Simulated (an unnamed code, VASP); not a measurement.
Hf in VASP and in the unnamed code

File INCAR:

```
  PREC = Accurate
  ENCUT = 400
  EDIFF = 1E-6
  ISMEAR = 1
  SIGMA = 0.1
  LREAL = F
  LASPH = T
  NELM = 120
  ALGO = Normal
  ISIF = 2
  LWAVE = F
  LCHARG = F
  LDIPOL = T
  IDIPOL = 3
  DIPOL = 0.5 0.5 0.405
  GGA = PE
  IVDW = 12
  NBANDS = 72
  GGA_COMPAT = F
  NELMDL = -8
```

KPOINTS

```
Automatic mesh
0
Gamma
  6 6 1
```

Contents of POSCAR:

```
Hf
1.0
    6.3486193885      0.0000000000      0.0000000000
   -3.1743096942      5.4980656694      0.0000000000
    0.0000000000      0.0000000000     23.3067976068
Hf
12
Direct
    0.3333333333      0.1666666667      0.3003415621
    0.3333333333      0.6666666667      0.3003415621
    0.8333333333      0.1666666667      0.3003415621
    0.8333333333      0.6666666667      0.3003415621
    0.1666666667      0.3333333333      0.4035263162
    0.1717972493      0.8391435285      0.4031266932
    0.6673462791      0.3282027507      0.4031266932
    0.6608564715      0.8326537209      0.4031266932
    0.3367108347      0.1750678158      0.5108944842
    0.3249321842      0.6616430189      0.5108944842
    0.8383569811      0.1632891653      0.5108944842
    0.8333333333      0.6666666667      0.5076016365
```

Input for the unnamed code:

```yaml
crystal:
  lattice:
    - [6.3486193885, 0.0, 0.0]
    - [-3.1743096942, 5.4980656694, 0.0]
    - [0.0, 0.0, 23.3067976068]
  atoms:
    - { symbol: Hf, position: [0.3333333333, 0.1666666667, 0.3003415621] }
    - { symbol: Hf, position: [0.3333333333, 0.6666666667, 0.3003415621] }
    - { symbol: Hf, position: [0.8333333333, 0.1666666667, 0.3003415621] }
    - { symbol: Hf, position: [0.8333333333, 0.6666666667, 0.3003415621] }
    - { symbol: Hf, position: [0.1666666667, 0.3333333333, 0.4035263162] }
    - { symbol: Hf, position: [0.1717972493, 0.8391435285, 0.4031266932] }
    - { symbol: Hf, position: [0.6673462791, 0.3282027507, 0.4031266932] }
    - { symbol: Hf, position: [0.6608564715, 0.8326537209, 0.4031266932] }
    - { symbol: Hf, position: [0.3367108347, 0.1750678158, 0.5108944842] }
    - { symbol: Hf, position: [0.3249321842, 0.6616430189, 0.5108944842] }
    - { symbol: Hf, position: [0.8383569811, 0.1632891653, 0.5108944842] }
    - { symbol: Hf, position: [0.8333333333, 0.6666666667, 0.5076016365] }
basis:
  ecutwfc: 420
kpoints:
  mp_grid: { grid: [6, 6, 1] }
hamiltonian:
  xc: pbe
  dispersion: d3bj
  pseudopotentials: { kind: paw, paw: { folder: soft_1 } }
scf:
  occupations: { method: methfessel_paxton, width: 0.1 }
  n_extra_bands: 14
  max_iter: 160
output:
  forces: true
  eigenvalues: true
  write_density: true
  write_potential: true
  elf: true
  volumetric_format: npy
efield:
  axis: 3
  dipole_correction: true
```

Alike in both runs: task single point; functional PBE; dispersion D3(BJ); k mesh 6 × 6 × 1; occupations methfessel-paxton of order 1, width 0.1 eV; no spin polarisation.

|  | VASP | unnamed code |
| --- | --- | --- |
| version | VASP 6.6.1 | unnamed code |
| potentials or method | VASP PAW PBE potentials, release 64 (Hf_pv) | scalar-relativistic, plane waves, PAW |
| plane-wave cutoff (eV) | 400 | 420 |
| valence electrons in the cell | 120 | 312 |

```tsv
	VASP	unnamed code	unnamed code less VASP
gap on the k mesh at the Fermi level (eV)	none	none	-
rms of the force components (eV/Å)	0.167	0.166	-0.0001
```

Atom by atom the forces differ by 0.019 eV/Å (rms over components). A gap of «none» marks a metal or a gap that the smearing closes. VASP's potentials hold 120 valence electrons a cell and the unnamed code's 312, so a difference there can come from the potentials and not from the codes.

Neither program's run includes spin-orbit coupling.

Cost of the runs:

- unnamed code: 40 s of wall time on 4 threads of an Intel Xeon Platinum 8375C (Ice Lake), started by `dft run input.yaml --threads 4 --pin off --max-ram 12288MiB --backend cpu --events-out ev --progress --plain --runs-dir out`.

Each run was timed once on a shared host, so it is rough. A run may also have computed things that aren't shown. The unnamed code was a development build. These times show the scale of the cost.
